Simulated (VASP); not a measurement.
# Zr3Si in VASP: notebook

Runs on Zr3Si. Level: PBEsol. Tasks: single point.

Program: VASP 6.6.1. These are calculated values, not measurements. Logs are shortened: lines on timing, memory, paths and dates and some standing lists are left out, and cuts for length are marked.

## 1. The cell of the first run

Symmetry: Pm-3m, No. 221, cubic system. The conventional cell has a = 4.285 Å, b = 4.285 Å, c = 4.285 Å, α = 90.00°, β = 90.00°, γ = 90.00°. Zr (site symmetry 4/mmm) has 8 Zr at 3.03 Å and 4 Si at 3.03 Å within 4.0 Å. Si (site symmetry m-3m) has 12 Zr at 3.03 Å within 4.0 Å.

## 2. Single point, PBEsol (19.68 Å³/atom)

INCAR

```
ALGO = Normal
EDIFF = 1E-6
ENCUT = 520
GGA = PS
ISIF = 2
ISMEAR = 0
LASPH = True
LCHARG = False
LREAL = False
LWAVE = False
NBANDS = 28
NELM = 80
PREC = Accurate
SIGMA = 0.05
```

KPOINTS

```
k-points
0
Gamma
  8 8 8
```

POSCAR

```
Zr3Si
1.0
    4.2854808523      0.0000000000      0.0000000000
    0.0000000000      4.2854808523      0.0000000000
    0.0000000000      0.0000000000      4.2854808523
Zr Si
3 1
Direct
    0.0000000000      0.5000000000      0.5000000000
    0.5000000000      0.5000000000      0.0000000000
    0.5000000000      0.0000000000      0.5000000000
    0.0000000000      0.0000000000      0.0000000000
```

Potentials or basis: VASP PAW PBE potentials, release 64 (Zr_sv, Si).

The run is started by

```sh
$ cat potpaw_PBE.64/Zr_sv/POTCAR potpaw_PBE.64/Si/POTCAR > POTCAR
$ mpirun -np 1 vasp_std > vasp.out
```

OUTCAR:

```text
EDIFF = 1E-6
   ENCUT = 520
   GGA = PS
   ISIF = 2
   ISMEAR = 0
   LASPH = True
   LREAL = False
   NELM = 80
   PREC = Accurate

 ion  position               nearest neighbor table
   1  0.000  0.500  0.500-   2 3.03   3 3.03   4 3.03   2 3.03   4 3.03   3 3.03   4 3.03   4 3.03
                             2 3.03   3 3.03   2 3.03   3 3.03
   2  0.500  0.500  0.000-   1 3.03   3 3.03   4 3.03   1 3.03   3 3.03   3 3.03   4 3.03   3 3.03
                             1 3.03   4 3.03   1 3.03   4 3.03
   3  0.500  0.000  0.500-   1 3.03   2 3.03   4 3.03   2 3.03   4 3.03   1 3.03   2 3.03   2 3.03
                             1 3.03   4 3.03   4 3.03   1 3.03
   4  0.000  0.000  0.000-   1 3.03   2 3.03   3 3.03   1 3.03   3 3.03   1 3.03   2 3.03   1 3.03
                             2 3.03   3 3.03   3 3.03   2 3.03

  LATTYP: Found a simple cubic cell.
 ALAT       =     4.2854808523

  Lattice vectors:

 A1 = (   4.2854808523,   0.0000000000,   0.0000000000)
 A2 = (   0.0000000000,   4.2854808523,   0.0000000000)
 A3 = (   0.0000000000,   0.0000000000,   4.2854808523)

Analysis of symmetry for initial positions (statically):
=====================================================================
 Subroutine PRICEL returns:
 Original cell was already a primitive cell.

 Routine SETGRP: Setting up the symmetry group for a
 simple cubic supercell.

 Subroutine GETGRP returns: Found 48 space group operations
 (whereof 48 operations were pure point group operations)
 out of a pool of 48 trial point group operations.

The static configuration has the point symmetry O_h .

Analysis of symmetry for dynamics (positions and initial velocities):
=====================================================================
 Subroutine PRICEL returns:
 Original cell was already a primitive cell.

 Routine SETGRP: Setting up the symmetry group for a
 simple cubic supercell.

 Subroutine GETGRP returns: Found 48 space group operations
 (whereof 48 operations were pure point group operations)
 out of a pool of 48 trial point group operations.

The dynamic configuration has the point symmetry O_h .

 Subroutine INISYM returns: Found 48 space group operations
 (whereof 48 operations are pure point group operations),
 and found     1 'primitive' translations

----------------------------------------------------------------------------------------
[... 96 lines left out ...]
   NELM   =     80;   NELMIN=  2; NELMDL= -5     # of ELM steps
   EDIFF  = 0.1E-05   stopping-criterion for ELM
   LREAL  =      F    real-space projection
   EDIFFG = 0.1E-04   stopping-criterion for IOM
   NSW    =      0    number of steps for IOM
   IBRION =     -1    ionic relax: 0-MD 1-quasi-New 2-CG
   NFREE  =      0    steps in history (QN), initial steepest desc. (CG)
   ISIF   =      2    stress and relaxation
   ISYM   =      2    0-nonsym 1-usesym 2-fastsym
   POTIM  = 0.5000    time-step for ionic-motion
   TEBEG  =    0.0;   TEEND  =   0.0 temperature during run
   PSTRESS=    0.0 pullay stress
   NELECT =      40.0000    total number of electrons
   NUPDOWN=      -1.0000    fix difference up-down
   EMIN   =  10.00;   EMAX   =-10.00  energy-range for DOS
   EFERMI =   0.00;   METHOD = LEGACY
   ISMEAR =     0;   SIGMA  =   0.05  broadening in eV -4-tet -1-fermi 0-gaus
   EFERMI_NEDOS =   21; number of points for ismear=-14 and -15
   IALGO  =     38    algorithm
   IMIX   =      4    mixing-type and parameters
     AMIX     =   0.40;   BMIX     =  1.00
     AMIX_MAG =   1.60;   BMIX_MAG =  1.00
  volume/ion in A,a.u.               =      19.68       132.78
  Fermi-wavevector in a.u.,A,eV,Ry     =   1.306457  2.468847 23.222846  1.706831
  Thomas-Fermi vector in A             =   2.437258
   LORBIT       =      0    0 simple, 1 ext, 2 COOP (PROOUT), +10 PAW based schemes
   GGA     = PS    functional components
   LHFCALC =     F    Hartree Fock is set to
   AEXX    =    0.0000 exact exchange contribution
   IVDW    =     0    specifies the selected vdW correction
   LEPSILON=     F    determine dielectric tensor
   LRPA    =     F    only Hartree local field effects (RPA)
 non-spin polarized calculation
 Gauss-broadening in eV      SIGMA  =   0.05
  energy-cutoff  :      520.00
  volume of cell :       78.70
 maximum number of plane-waves:      2176
 NGX is ok and might be reduce to    32

 number of electron      40.0000001 magnetization

 Free energy of the ion-electron system (eV)
  ---------------------------------------------------
  ext. energy  EPLUGINS =         0.00000000
  ---------------------------------------------------
  free energy    TOTEN  =       -34.67351559 eV

  energy without entropy =      -34.66726218  energy(sigma->0) =      -34.67038888

 E-fermi :   9.8037     XC(G=0): -11.5191

 val. band max:        9.7916909083   @ k =   0.3750   0.2500   0.0000
 cond. band min:       9.8089018701   @ k =   0.3750   0.1250   0.0000
 fundamental gap:      0.0172109618
 Fermi energy:         9.8036856884

 k-point     1 :       0.0000    0.0000    0.0000
  band No.  band energies     occupation
      1     -38.7969      2.00000
      2     -38.5229      2.00000
      3     -38.5229      2.00000
      4     -17.3046      2.00000
      5     -17.3046      2.00000
      6     -17.3046      2.00000
[... 733 lines left out ...]
     27      12.7035      0.00000
     28      13.2865      0.00000

 [... further k-points ...]

------------------------ aborting loop because EDIFF is reached ----------------------------------------

  FORCE on cell =-STRESS in cart. coord.  units (eV):
  Direction    XX          YY          ZZ          XY          YZ          ZX
  --------------------------------------------------------------------------------------
  -------------------------------------------------------------------------------------
  Total       -1.0747057     -1.0747057     -1.0747057     -0.0000000      0.0000000      0.0000000
  in kB      -21.8776887    -21.8776887    -21.8776887     -0.0000000      0.0000000      0.0000000
  external PRESSURE =     -21.8776887 kB  Pullay stress =       0.0000000 kB

 VOLUME and BASIS-vectors are now :
 -----------------------------------------------------------------------------
  energy-cutoff  :      520.00
  volume of cell :       78.70
      direct lattice vectors                 reciprocal lattice vectors
     4.285480852  0.000000000  0.000000000     0.233346043  0.000000000  0.000000000
     0.000000000  4.285480852  0.000000000     0.000000000  0.233346043  0.000000000
     0.000000000  0.000000000  4.285480852     0.000000000  0.000000000  0.233346043

 POSITION                                       TOTAL-FORCE (eV/Angst)
 -----------------------------------------------------------------------------------
      0.00000      2.14274      2.14274         0.000000      0.000000      0.000000
      2.14274      2.14274      0.00000         0.000000      0.000000      0.000000
      2.14274      0.00000      2.14274         0.000000      0.000000      0.000000
      0.00000      0.00000      0.00000         0.000000      0.000000      0.000000
 -----------------------------------------------------------------------------------
    total drift:                                0.000000     -0.000000     -0.000000

  FREE ENERGIE OF THE ION-ELECTRON SYSTEM (eV)
  ---------------------------------------------------
  free  energy   TOTEN  =       -34.6735155886 eV

  energy  without entropy=      -34.6672621771  energy(sigma->0) =      -34.67038888
```

stdout:

```text
POSCAR found type information on POSCAR ZrSi
 POSCAR found :  2 types and       4 ions
 scaLAPACK will be used
 -----------------------------------------------------------------------------
|                                                                             |
|                                                                             |
|     You enforced a specific xc type in the INCAR file but a different       |
|     I HOPE YOU KNOW WHAT YOU ARE DOING!                                     |
|                                                                             |
 -----------------------------------------------------------------------------

 LDA part: xc-table for (Slater+PW92), standard interpolation
 POSCAR, INCAR and KPOINTS ok, starting setup
 FFT: planning ... GRIDC
 FFT: planning ... GRID_SOFT
 FFT: planning ... GRID
 WAVECAR not read
 entering main loop
```

Wall time 23 s (1 thread of Intel Xeon 6975P-C (Granite Rapids), shared host); peak memory 0.21 GiB.

What came out:

```
Free energy            : -34.6735 eV
Pressure               : -2.2 GPa
Band gap on the k mesh : zero (bands 20 and 21 overlap by 1.15 eV)
```

Caveat: the PAW data sets were made with another functional, which shifts forces and pressure a little.

## 3. Single point, PBEsol

INCAR

```
PREC     = Accurate       # precision mode
ENCUT    = 520            # plane-wave cutoff, eV
EDIFF    = 1E-7           # SCF threshold, eV
ISMEAR   = 0              # smearing method
SIGMA    = 0.05           # smearing width, eV
LREAL    = F              # projectors in reciprocal space
LASPH    = T              # aspherical terms in the spheres
NELM     = 100            # most SCF steps
ALGO     = Normal         # electronic algorithm
ISIF     = 2              # what is computed and relaxed
LWAVE    = F              # write WAVECAR
LCHARG   = F              # write CHGCAR
GGA      = PS             # functional
NBANDS   = 28             # bands
```

KPOINTS

```
Automatic mesh
0
Gamma
  8 8 8
```

POSCAR

```
Zr3Si
1.0
    4.2572860831      0.0000000000      0.0000000000
    0.0000000000      4.2572860831      0.0000000000
    0.0000000000      0.0000000000      4.3424318048
Zr Si
3 1
Direct
    0.0000000000      0.5000000000      0.5000000000
    0.5000000000      0.5000000000      0.0000000000
    0.5000000000      0.0000000000      0.5000000000
    0.0000000000      0.0000000000      0.0000000000
```

Potentials or basis: VASP PAW PBE potentials, release 64 (Zr_sv, Si).

The run is started by

```sh
$ cat potpaw_PBE.64/Zr_sv/POTCAR potpaw_PBE.64/Si/POTCAR > POTCAR
$ mpirun -np 1 vasp_std > vasp.out
```

Run time: 48 s. Hardware: 1 thread of Intel Xeon 6975P-C (Granite Rapids), shared host; peak memory 0.26 GiB.

The run converged. Its results:

```
Free energy            : -34.6722 eV
Pressure               : -2.2 GPa
Band gap on the k mesh : zero (bands 20 and 21 overlap by 1.19 eV)
```

Stress tensor (GPa, compression positive):
```
-2.09  0.00  0.00
 0.00 -2.09  0.00
 0.00  0.00 -2.44
```

Levels at points of the mesh, in eV from the Fermi level:
| k point | band 16 | band 17 | band 18 | band 19 | band 20 | band 21 | band 22 | band 23 | band 24 | band 25 |
| --- | --- | --- | --- | --- | --- | --- | --- | --- | --- | --- |
| (0.00, 0.00, 0.00) | -2.52 | -2.05 | -2.05 | -2.02 | -0.61 | -0.44 | -0.44 | 2.11 | 2.27 | 2.27 |
| (0.50, 0.00, 0.00) | -2.52 | -2.46 | -1.32 | -0.72 | 0.53 | 0.65 | 0.75 | 0.92 | 1.96 | 2.19 |
| (0.50, 0.50, 0.00) | -3.17 | -0.99 | -0.74 | -0.74 | -0.55 | 0.59 | 0.59 | 1.41 | 2.10 | 2.10 |
| (0.00, 0.00, 0.50) | -2.43 | -2.43 | -1.38 | -0.80 | 0.62 | 0.62 | 0.65 | 0.76 | 1.77 | 2.31 |
| (0.50, 0.00, 0.50) | -3.06 | -1.06 | -0.75 | -0.70 | -0.41 | 0.69 | 0.70 | 1.29 | 2.00 | 2.03 |
| (0.50, 0.50, 0.50) | -2.62 | -1.96 | -1.96 | -1.90 | 0.56 | 0.56 | 0.77 | 1.95 | 1.98 | 2.00 |

Caveat: the PAW data sets were made with another functional, which shifts forces and pressure a little.
